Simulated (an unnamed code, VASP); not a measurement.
# Ba2Os in VASP and in the unnamed code

File INCAR:

```
SYSTEM = Ba2Os
  PREC = Accurate
  ENCUT = 600
  EDIFF = 1E-6
  ISMEAR = 1
  SIGMA = 0.05
  LREAL = .False.
  LASPH = .True.
  NELM = 150
  ALGO = Normal
  ISIF = 3
  LWAVE = .False.
  LCHARG = .False.
  ISPIN = 2
  MAGMOM = -1 -2 4
  LORBIT = 11
  LMAXMIX = 4
  GGA = PS
  IBRION = 2
  NSW = 60
  EDIFFG = -0.01
```

File KPOINTS:

```
regular mesh
0
Gamma
  5 5 5
  0 0 0
```

POSCAR

```
Ba2Os
1.0
    0.0000000000      4.1576432700      0.0000000000
    4.1576432700      0.0000000000      0.0000000000
    2.0788221400      2.0788221400     -7.3965566500
Os Ba
1 2
Direct
    0.0000000000      0.0000000000      0.0000000000
    0.3700000000      0.3700000000      0.2600000000
    0.6300000000      0.6300000000      0.7400000000
```

Input for the unnamed code:

```yaml
crystal:
  lattice:
    - [0.0, 4.15764327, 0.0]
    - [4.15764327, 0.0, 0.0]
    - [2.07882214, 2.07882214, -7.39655665]
  atoms:
    - { symbol: Os, position: [0.0, 0.0, 0.0], spin: -1.0 }
    - { symbol: Ba, position: [0.37, 0.37, 0.26], spin: -2.0 }
    - { symbol: Ba, position: [0.63, 0.63, 0.74], spin: 4.0 }
  symmetry: { tolerance: 0.0003 }
kpoints:
  mp_grid: { grid: [5, 5, 5], shift: [0, 0, 0] }
magnetization:
  spin_polarized: true
scf:
  occupations: { method: methfessel_paxton, width: 0.05 }
hamiltonian:
  pseudopotentials: { kind: paw }
  xc: pbesol
basis:
  ecutwfc: 420
output:
  forces: true
  stress: true
  eigenvalues: true
relax:
  max_steps: 40
  cell: {}
accuracy: high
```

Alike in both runs: task relaxation of cell and atoms; functional PBEsol; k mesh 5 × 5 × 5; occupations methfessel-paxton of order 1, width 0.05 eV; collinear spin.

|  | VASP | unnamed code |
| --- | --- | --- |
| version | VASP 6.6.1 | unnamed code |
| potentials or method | VASP PAW PBE potentials, release 64 (Os, Ba_sv), cutoff 600 eV | PAW plane waves |
| valence electrons in the cell | 28 | 36 |

|  | VASP | unnamed code | unnamed code less VASP |
| --- | --- | --- | --- |
| gap on the k mesh at the Fermi level, each at its own relaxed structure (eV) | none | none | - |
| net moment per atom (μB) | 0.02 | 0.03 | +0.008 |
| size of the moment on the site where the two differ most (μB) | 0.07 | 0.09 | +0.018 |
| relaxed volume (Å³/atom) | 32.28 | 31.14 | -1.134 |
| relaxed cell length with the largest relative difference (Å) | 3.723 | 3.667 | -0.0564 |

VASP's potentials were made for PBE, not for PBEsol. Site moments also hang on the region over which each program counts them. A gap of «none» marks a metal or a gap that the smearing closes. VASP's potentials hold 28 valence electrons a cell and the unnamed code's 36, so a difference there can come from the potentials and not from the codes. The unnamed code's warnings: seeded moment not kept, structure snapped to symmetry.

Spin-orbit coupling is off throughout. Noted on VASP's run: the volume moved by over 15 %.

Run times:

- unnamed code: 140 s of wall time on 1 thread of an Arm Neoverse V2, started by `dft run input.yaml --threads 1 --pin off --max-ram 2560MiB --backend cpu --events-out ev --progress --plain --runs-dir out`.

Each time is that of a single run on a shared host, so it is rough. The unnamed code's time covers its whole relaxation, of 8 steps. The unnamed code was a development build. These times show the scale of the cost.
